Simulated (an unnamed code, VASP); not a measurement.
**One calculation of Rb4O, two programs**

```xyz
5
Lattice="-3.8008 3.8008 3.8008 3.8008 -3.8008 3.8008 3.8008 3.8008 -3.8008" Properties=species:S:1:pos:R:3 pbc="T T T"
Rb    1.9004    1.9004   -1.9004
Rb   -1.9004    1.9004    1.9004
Rb    1.9004   -1.9004    1.9004
Rb    1.9004    1.9004    1.9004
O     0.0000    0.0000    0.0000
```

Change from the starting cell: species swapped into the Hg4Pt type (Im-3m, No. 229).

Alike in both runs: functional PBE; k mesh 8 × 8 × 8; occupations gaussian, width 0.1 eV; no spin polarisation.

The unnamed code relaxed the structure, and its values are those at the end. VASP's run is a single point on that final structure, the one shown.

```csv
,VASP,unnamed code
version,VASP 6.6.1,unnamed code
potentials or method,"VASP PAW PBE potentials, release 64 (Rb_sv, O)","scalar-relativistic, plane waves, PAW"
plane-wave cutoff (eV),520,420
valence electrons in the cell,42,42
```

|  | VASP | unnamed code | unnamed code less VASP |
| --- | --- | --- | --- |
| gap on the k mesh at the Fermi level (eV) | none | none | - |
| pressure (GPa) | 0.0 | 0.0 | -0.01 |

A gap of «none» marks a metal or a gap that the smearing closes. With one functional, cell and mesh, what is left measures potentials, basis and numerics.

Cost of the runs:

- unnamed code: 114 s of wall time on 1 thread of an Arm Neoverse N1, started by `dft run input.yaml --threads 1 --pin off --max-ram 2560MiB --backend cpu --events-out ev --progress --plain --runs-dir out`.

Each time is that of a single run on a shared host, so it is rough. The unnamed code's time covers its whole relaxation, of 7 steps. The unnamed code was a development build.
